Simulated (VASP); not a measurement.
# InGa14As16 (a cell with a defect) in VASP: notebook

Runs on InGa14As16 (a cell with a defect). Level: PBE. Tasks: single point.

Everything below comes from runs of VASP 6.6.1. Logs are shortened: lines on timing, memory, paths and dates and some standing lists are left out, and cuts for length are marked.

### Step 1. The cell of the first run

The cell holds a defect, 31 atoms: a = 9.812 Å, b = 9.812 Å, c = 9.812 Å, α = 109.47°, β = 109.47°, γ = 109.47°.

### Step 2. Single point, PBE

Input file INCAR:

```
ALGO = Normal ; EDIFF = 1E-6
ENCUT = 400 ; GGA = PE
GGA_COMPAT = False ; ISIF = 2
ISMEAR = -1 ; LASPH = True
LCHARG = True ; LELF = True
LREAL = Auto ; LVHAR = True
LWAVE = False ; NBANDS = 158
NELECT = 278.0 ; NELM = 120
PREC = Accurate ; SIGMA = 0.01
```

Input file KPOINTS:

```
k-points
0
Gamma
  1 1 1
```

Input file POSCAR:

```
InGa14As16
1.0
   -5.6649742000      5.6649742000     -5.6649742000
    5.6649742000      5.6649742000      5.6649742000
    5.6649742000     -5.6649742000     -5.6649742000
In Ga As
1 14 16
Direct
    0.0322862867      0.0319161632      0.0530097757
   -0.0085049000      0.2394864401      0.7286628563
    0.0083232850      0.4824490952      0.5008402563
    0.0030606484      0.7408405498      0.2597106537
    0.2400320417     -0.0090323297      0.7287933732
    0.2627012877      0.5024504605      0.2451502273
    0.2445178402      0.7460870069     -0.0063683901
    0.4830654218      0.0080436843      0.5009425654
    0.5027636724      0.2620884914      0.2449865475
    0.5029834033      0.5025431062     -0.0090338885
    0.5029850057      0.7384572581      0.7463964246
    0.7411555179      0.0024489087      0.2597174139
    0.7466727165      0.2440556604     -0.0064015659
    0.7388472842      0.5024803975      0.7463749126
    0.7550924763      0.7546487427      0.5091031733
    0.0046203683      0.0041389612      0.7615340994
    0.0167371019      0.2305183986      0.4870142447
    0.0023894533      0.4847192664      0.2452886718
   -0.0029036207      0.7380655508      0.0042631755
    0.2311572789      0.0163560541      0.4872308105
    0.3017549153      0.3012601795      0.3201585734
    0.2436532093      0.4943870359     -0.0147523298
    0.2537767404      0.7490224255      0.7479081294
    0.4850837144      0.0018661797      0.2452561735
    0.4949668453      0.2432440557     -0.0147580962
    0.4727226411      0.4723705516      0.7224029362
    0.5042784116      0.7623324539      0.5013711957
    0.7384482528     -0.0033723731      0.0043465257
    0.7496752933      0.2533978931      0.7479280436
    0.7625721836      0.5036993069      0.5012336918
    0.7489322697      0.7484012296      0.2559299248
```

Potentials or basis: VASP PAW PBE potentials, release 64 (In_d, Ga_d, As).

Started as:

```sh
$ cat potpaw_PBE.64/In_d/POTCAR potpaw_PBE.64/Ga_d/POTCAR potpaw_PBE.64/As/POTCAR > POTCAR
$ mpirun -np 1 vasp_gam > vasp.out
```

OUTCAR:

```text
EDIFF = 1E-6
   ENCUT = 400
   GGA = PE
   ISIF = 2
   ISMEAR = -1
   LASPH = True
   LREAL = Auto
   NELECT = 278.0
   NELM = 120
   PREC = Accurate

 ion  position               nearest neighbor table
   1  0.032  0.032  0.053-  21 2.64  28 2.64  19 2.64  16 2.69
   2  0.991  0.239  0.729-  17 2.44  16 2.47  29 2.49  22 2.50
   3  0.008  0.482  0.501-  17 2.46  30 2.49  23 2.49  18 2.50
   4  0.003  0.741  0.260-  20 2.43  18 2.47  19 2.48  31 2.51
   5  0.240  0.991  0.729-  20 2.44  16 2.47  23 2.49  25 2.50
   6  0.263  0.502  0.245-  21 2.42  22 2.47  27 2.48  18 2.50
[... 8 lines left out ...]
  15  0.755  0.755  0.509-  31 2.44  16 2.46  27 2.46  30 2.46
  16  0.005  0.004  0.762-  15 2.46   2 2.47   5 2.47   1 2.69
  17  0.017  0.231  0.487-  12 2.43   2 2.44   3 2.46
  18  0.002  0.485  0.245-  13 2.45   4 2.47   3 2.50   6 2.50
  19  0.997  0.738  0.004-   7 2.44  14 2.47   4 2.48   1 2.64
  20  0.231  0.016  0.487-   4 2.43   5 2.44   8 2.46
  21  0.302  0.301  0.320-   9 2.42   6 2.42   1 2.64
  22  0.244  0.494  0.985-   7 2.44   6 2.47   2 2.50  10 2.50
  23  0.254  0.749  0.748-   7 2.45  11 2.49   5 2.49   3 2.49
  24  0.485  0.002  0.245-   7 2.45  12 2.47   8 2.50   9 2.50
  25  0.495  0.243  0.985-  13 2.44   9 2.47   5 2.50  10 2.50
  26  0.473  0.472  0.722-  11 2.45  14 2.45  10 2.45
  27  0.504  0.762  0.501-  15 2.46   6 2.48   8 2.49  11 2.50
  28  0.738  0.997  0.004-  13 2.44  11 2.47  12 2.48   1 2.64
  29  0.750  0.253  0.748-  13 2.45  14 2.49   2 2.49   8 2.49
  30  0.763  0.504  0.501-  15 2.46   9 2.48   3 2.49  14 2.50
  31  0.749  0.748  0.256-  15 2.44  10 2.48  12 2.51   4 2.51

  LATTYP: Found a body centered cubic cell.
 ALAT       =    11.3299484000

  Lattice vectors:

 A1 = (  -5.6649742000,   5.6649742000,  -5.6649742000)
 A2 = (   5.6649742000,   5.6649742000,   5.6649742000)
 A3 = (   5.6649742000,  -5.6649742000,  -5.6649742000)

Analysis of symmetry for initial positions (statically):
=====================================================================
 Subroutine PRICEL returns:
 Original cell was already a primitive cell.

 Routine SETGRP: Setting up the symmetry group for a
 body centered cubic supercell.

 Subroutine GETGRP returns: Found  1 space group operations
 (whereof  1 operations were pure point group operations)
 out of a pool of 48 trial point group operations.

The static configuration has the point symmetry C_1 .

Analysis of symmetry for dynamics (positions and initial velocities):
=====================================================================
 Subroutine PRICEL returns:
 Original cell was already a primitive cell.

 Routine SETGRP: Setting up the symmetry group for a
 body centered cubic supercell.

 Subroutine GETGRP returns: Found  1 space group operations
 (whereof  1 operations were pure point group operations)
 out of a pool of 48 trial point group operations.

The dynamic configuration has the point symmetry C_1 .

 Subroutine INISYM returns: Found  1 space group operations
 (whereof  1 operations are pure point group operations),
 and found     1 'primitive' translations

----------------------------------------------------------------------------------------

                                     Primitive cell

  volume of cell :     727.1999

  direct lattice vectors                    reciprocal lattice vectors
    -5.664974200  5.664974200 -5.664974200     0.000000000  0.088261655 -0.088261655
     5.664974200  5.664974200  5.664974200     0.088261655  0.088261655  0.000000000
     5.664974200 -5.664974200 -5.664974200     0.088261655  0.000000000 -0.088261655

  length of vectors
     9.812023138  9.812023138  9.812023138     0.124820830  0.124820830  0.124820830

  position of ions in fractional coordinates (direct lattice)
     0.032286287  0.031916163  0.053009776
     0.991495100  0.239486440  0.728662856
     0.008323285  0.482449095  0.500840256
     0.003060648  0.740840550  0.259710654
     0.240032042  0.990967670  0.728793373
     0.262701288  0.502450461  0.245150227
[... 23 lines left out ...]
     0.762572184  0.503699307  0.501233692
     0.748932270  0.748401230  0.255929925

  ion indices of the primitive-cell ions
   primitive index   ion index
                 1           1
                 2           2
                 3           3
                 4           4
                 5           5
                 6           6
[... 23 lines left out ...]
                30          30
                31          31

----------------------------------------------------------------------------------------

 KPOINTS: k-points

Automatic generation of k-mesh.
 Grid dimensions read from file:
 generate k-points for:    1    1    1

 Generating k-lattice:

  Cartesian coordinates                     Fractional coordinates (reciprocal lattice)
     0.000000000  0.088261655 -0.088261655     1.000000000  0.000000000  0.000000000
     0.088261655  0.088261655  0.000000000     0.000000000  1.000000000  0.000000000
     0.088261655  0.000000000 -0.088261655     0.000000000  0.000000000  1.000000000

  Length of vectors
     0.124820830  0.124820830  0.124820830

  Shift w.r.t. Gamma in fractional coordinates (k-lattice)
     0.000000000  0.000000000  0.000000000

 Subroutine IBZKPT returns following result:
 ===========================================

 Found      1 irreducible k-points:

 Following reciprocal coordinates:
            Coordinates               Weight
  0.000000  0.000000  0.000000      1.000000
   k-points           NKPTS =      1   k-points in BZ     NKDIM =      1   number of bands    NBANDS=    158
   number of dos      NEDOS =    301   number of ions     NIONS =     31
   total plane-waves  NPLWV = 262144
   dimension x,y,z NGX =    64 NGY =   64 NGZ =   64
   dimension x,y,z NGXF=   128 NGYF=  128 NGZF=  128
   ions per type =               1  14  16
   NGX,Y,Z   is equivalent  to a cutoff of  10.84, 10.84, 10.84 a.u.
   NGXF,Y,Z  is equivalent  to a cutoff of  21.69, 21.69, 21.69 a.u.
 SYSTEM =  unknown system
   PREC   = accura    normal or accurate (medium, high low for compatibility)
   ISTART =      0    job   : 0-new  1-cont  2-samecut
   ICHARG =      2    charge: 1-file 2-atom 10-const
   ISPIN  =      1    spin polarized calculation?
   LNONCOLLINEAR =      F non collinear calculations
   LSORBIT =      F    spin-orbit coupling
   LASPH  =      T    aspherical Exc in radial PAW
   ENCUT  =  400.0 eV  29.40 Ry    5.42 a.u.  16.00 16.00 16.00*2*pi/ulx,y,z
   NELM   =    120;   NELMIN=  2; NELMDL= -5     # of ELM steps
   EDIFF  = 0.1E-05   stopping-criterion for ELM
   LREAL  =      T    real-space projection
   EDIFFG = 0.1E-04   stopping-criterion for IOM
   NSW    =      0    number of steps for IOM
   IBRION =     -1    ionic relax: 0-MD 1-quasi-New 2-CG
   NFREE  =      0    steps in history (QN), initial steepest desc. (CG)
   ISIF   =      2    stress and relaxation
   ISYM   =      2    0-nonsym 1-usesym 2-fastsym
   POTIM  = 0.5000    time-step for ionic-motion
   TEBEG  =    0.0;   TEEND  =   0.0 temperature during run
   PSTRESS=    0.0 pullay stress
   NELECT =     278.0000    total number of electrons
   NUPDOWN=      -1.0000    fix difference up-down
   EMIN   =  10.00;   EMAX   =-10.00  energy-range for DOS
   EFERMI =   0.00;   METHOD = LEGACY
   ISMEAR =    -1;   SIGMA  =   0.01  broadening in eV -4-tet -1-fermi 0-gaus
   EFERMI_NEDOS =   21; number of points for ismear=-14 and -15
   IALGO  =     38    algorithm
   IMIX   =      4    mixing-type and parameters
     AMIX     =   0.40;   BMIX     =  1.00
     AMIX_MAG =   1.60;   BMIX_MAG =  1.00
  volume/ion in A,a.u.               =      23.46       158.30
  Fermi-wavevector in a.u.,A,eV,Ry     =   1.188152  2.245281 19.207400  1.411704
  Thomas-Fermi vector in A             =   2.324287
   LORBIT       =      0    0 simple, 1 ext, 2 COOP (PROOUT), +10 PAW based schemes
   GGA     = PE    functional components
   LHFCALC =     F    Hartree Fock is set to
   AEXX    =    0.0000 exact exchange contribution
   IVDW    =     0    specifies the selected vdW correction
   LEPSILON=     F    determine dielectric tensor
   LRPA    =     F    only Hartree local field effects (RPA)
 non-spin polarized calculation
  energy-cutoff  :      400.00
  volume of cell :      727.20
 maximum number of plane-waves:      6558
 NGX is ok and might be reduce to    64
   NGX = 31   NGY = 31   NGZ = 31

 number of electron     278.0000006 magnetization

 Free energy of the ion-electron system (eV)
  ---------------------------------------------------
  ext. energy  EPLUGINS =         0.00000000
  ---------------------------------------------------
  free energy    TOTEN  =      -109.77936514 eV

  energy without entropy =     -109.77936514  energy(sigma->0) =     -109.77936514

 E-fermi :   4.3567     XC(G=0):  -9.5415

 val. band max:        4.1560971831   @ k =   0.0000   0.0000   0.0000
 cond. band min:       4.5567916119   @ k =   0.0000   0.0000   0.0000
 fundamental gap:      0.4006944288
 Fermi energy:         4.3567339756

 k-point     1 :       0.0000    0.0000    0.0000
  band No.  band energies     occupation
      1     -11.1939      2.00000
      2     -11.1902      2.00000
      3     -11.1887      2.00000
      4     -11.1836      2.00000
      5     -11.1827      2.00000
      6     -11.1809      2.00000
[... 143 lines left out ...]
    150       6.4399      0.00000
    151       6.5033      0.00000
 [bands above 151 left out]

------------------------ aborting loop because EDIFF is reached ----------------------------------------

  FORCE on cell =-STRESS in cart. coord.  units (eV):
  Direction    XX          YY          ZZ          XY          YZ          ZX
  --------------------------------------------------------------------------------------
  -------------------------------------------------------------------------------------
  Total       36.3695902     39.8974704     36.3780017      0.2744472     -0.2688540      0.3698039
  in kB       80.1300087     87.9026855     80.1485411      0.6046659     -0.5923430      0.8147573
  external PRESSURE =      82.7270784 kB  Pullay stress =       0.0000000 kB

 VOLUME and BASIS-vectors are now :
 -----------------------------------------------------------------------------
  energy-cutoff  :      400.00
  volume of cell :      727.20
      direct lattice vectors                 reciprocal lattice vectors
    -5.664974200  5.664974200 -5.664974200     0.000000000  0.088261655 -0.088261655
     5.664974200  5.664974200  5.664974200     0.088261655  0.088261655  0.000000000
     5.664974200 -5.664974200 -5.664974200     0.088261655  0.000000000 -0.088261655

 POSITION                                       TOTAL-FORCE (eV/Angst)
 -----------------------------------------------------------------------------------
      0.29820      0.06341     -0.30240        -0.017091     -0.010056      0.015904
     -0.13225      2.84562     -8.38797         0.007583     -0.005328     -0.000255
      5.52316     -0.05703     -0.15134         0.006704     -0.001576      0.000669
      5.65076      2.74293      2.70825        -0.002859     -0.002064     -0.002879
      8.38263      2.84499      0.12544         0.000277     -0.005193     -0.007487
      2.74694      2.94580     -0.03060         0.013872      0.010560      0.008281
[... 23 lines left out ...]
      1.37297      4.33392     -4.30598         0.011292      0.005874      0.003821
      1.44683      7.03252     -1.45284         0.006462     -0.007595     -0.004193
 -----------------------------------------------------------------------------------
    total drift:                                0.011133     -0.002845     -0.031921

  FREE ENERGIE OF THE ION-ELECTRON SYSTEM (eV)
  ---------------------------------------------------
  free  energy   TOTEN  =      -109.7793651414 eV

  energy  without entropy=     -109.7793651397  energy(sigma->0) =     -109.77936514
```

It took 6.2 min on 1 thread of AMD EPYC 7R43 (Zen 3), shared host; peak memory 0.55 GiB.

Results:

```yaml
Free_energy: -109.7794 eV
Largest_force: 0.067 eV/Å
```

Forces in eV/Å, atoms in the order of the input:
```
In  -0.017 -0.010  0.016
Ga   0.008 -0.005  0.000
Ga   0.007 -0.002  0.001
Ga  -0.003 -0.002 -0.003
Ga   0.000 -0.005 -0.007
Ga   0.014  0.011  0.008
Ga  -0.001  0.002  0.004
Ga   0.002 -0.003 -0.005
Ga  -0.008  0.015 -0.014
Ga   0.005  0.007 -0.004
Ga  -0.002 -0.003 -0.001
Ga   0.003 -0.002  0.003
Ga   0.001  0.003  0.000
Ga   0.004 -0.002  0.007
Ga  -0.002 -0.009  0.001
As   0.006 -0.002 -0.006
As  -0.030  0.012 -0.016
As  -0.016  0.003  0.006
As   0.009 -0.001  0.006
As   0.014  0.014  0.030
As   0.046 -0.012 -0.047
As  -0.006 -0.016  0.002
As  -0.003  0.010 -0.010
As  -0.003  0.001  0.015
As  -0.007 -0.011  0.005
As  -0.031 -0.006  0.029
As  -0.010  0.005 -0.014
As  -0.003  0.003 -0.005
As   0.007  0.007  0.001
As   0.011  0.006  0.004
As   0.006 -0.008 -0.004
```

Caveat: the k points lie up to 0.78 Å⁻¹ apart; the cell carries a net charge on a neutralising background, which shifts energy and pressure; the cell is charged against a uniform background, so pressure and absolute levels hang on convention; spin-orbit coupling is left out, which moves the levels of the heavy elements.

### Step 3. Single point, PBE

Input file INCAR:

```
ALGO = Normal
EDIFF = 1E-6
ENCUT = 400
GGA = PE
GGA_COMPAT = F
ISIF = 2
ISMEAR = -1
LASPH = T
LCHARG = F
LREAL = Auto
LWAVE = F
NBANDS = 158
NELECT = 278.0
NELM = 120
PREC = Accurate
SIGMA = 0.01
```

KPOINTS is that of step 2.

Input file POSCAR:

```
InGa14As16
1.0
   -5.6649742000      5.6649742000     -5.6649742000
    5.6649742000      5.6649742000      5.6649742000
    5.6649742000     -5.6649742000     -5.6649742000
In Ga As
1 14 16
Direct
    0.2293971472      0.2276832725      0.4490134732
    0.0068575882      0.2409900554      0.7555872759
    0.0027652127      0.4989082092      0.5079206741
   -0.0069149628      0.7296104232      0.2423780105
    0.2427252625      0.0051272467      0.7555360385
    0.2676655960      0.5059822198      0.2564270156
    0.2318161724      0.7559058149      0.0008743649
    0.5006908059      0.0009966989      0.5079081059
    0.5077461723      0.2659765788      0.2564651308
    0.4961424763      0.4944048548     -0.0071534608
    0.5120637904      0.7592028427      0.7728386307
    0.7313356042     -0.0086649378      0.2423247277
    0.7576165856      0.2300917625      0.0008700995
    0.7609582444      0.5103683157      0.7728610052
    0.7628124643      0.7610640782      0.5121380664
    0.0015205501     -0.0002356323      0.7808644114
   -0.0158314535      0.2410272223      0.4975787706
    0.0072398942      0.4879768100      0.2564805763
   -0.0066509330      0.7773722776      0.0147477072
    0.2428097724     -0.0175285654      0.4975749687
    0.2310486865      0.2293019377      0.1809052551
    0.2531354848      0.5099554283      0.0004662830
    0.2511625350      0.7540411225      0.7536393466
    0.4897091976      0.0054971929      0.2564586996
    0.5116788282      0.2514041789      0.0004853495
    0.4928679975      0.4911327831      0.7401802272
    0.5084743767      0.7578082396      0.5166578634
    0.7790854989     -0.0083841085      0.0146782170
    0.7557822250      0.2494458268      0.7536579164
    0.7595931365      0.5067642504      0.5166867523
    0.7429263057      0.7411952187      0.2465044862
```

Potentials or basis: VASP PAW PBE potentials, release 64 (In_d, Ga_d, As).

Started as:

```sh
$ cat potpaw_PBE.64/In_d/POTCAR potpaw_PBE.64/Ga_d/POTCAR potpaw_PBE.64/As/POTCAR > POTCAR
$ mpirun -np 1 vasp_gam > vasp.out
```

Run time: 4.6 min. Hardware: 1 thread of AMD EPYC 7R43 (Zen 3), shared host; peak memory 0.53 GiB.

Results (log left out):

```yaml
Free_energy: -109.7804 eV
Largest_force: 0.033 eV/Å
```

Forces on the atoms (eV/Å):
```
In  -0.008 -0.001  0.009
Ga   0.005  0.002 -0.002
Ga   0.010 -0.001  0.005
Ga   0.001 -0.004 -0.002
Ga   0.003  0.002 -0.005
Ga   0.006  0.005  0.001
Ga  -0.002  0.000  0.005
Ga  -0.002 -0.001 -0.007
Ga   0.000  0.003 -0.005
Ga   0.002 -0.004 -0.001
Ga  -0.001 -0.001  0.000
Ga   0.003 -0.002  0.000
Ga  -0.003 -0.001  0.003
Ga   0.001 -0.002  0.002
Ga  -0.006  0.006  0.008
As   0.009 -0.026 -0.014
As  -0.010 -0.001  0.006
As  -0.004 -0.002 -0.017
As   0.023  0.015  0.020
As   0.000 -0.012  0.017
As  -0.020 -0.016  0.010
As   0.000  0.003 -0.008
As   0.007  0.005  0.008
As   0.017  0.002 -0.002
As   0.003  0.000  0.000
As   0.000  0.010  0.001
As   0.010  0.001  0.005
As  -0.017  0.016 -0.019
As  -0.012  0.010 -0.007
As  -0.009 -0.002 -0.013
As  -0.003 -0.005  0.003
```

Levels at points of the mesh, in eV from the Fermi level:
| k point | band 136 | band 137 | band 138 | band 139 | band 140 | band 141 | band 142 | band 143 |
| --- | --- | --- | --- | --- | --- | --- | --- | --- |
| (0.00, 0.00, 0.00) | -1.08 | -0.27 | -0.23 | -0.20 | 0.20 | 0.81 | 0.84 | 0.96 |

Caveat: the k points lie up to 0.78 Å⁻¹ apart; the cell carries a net charge on a neutralising background, which shifts energy and pressure; the cell is charged against a uniform background, so pressure and absolute levels hang on convention; spin-orbit coupling is left out, which moves the levels of the heavy elements.

(Part 1 of 2 ends here.)
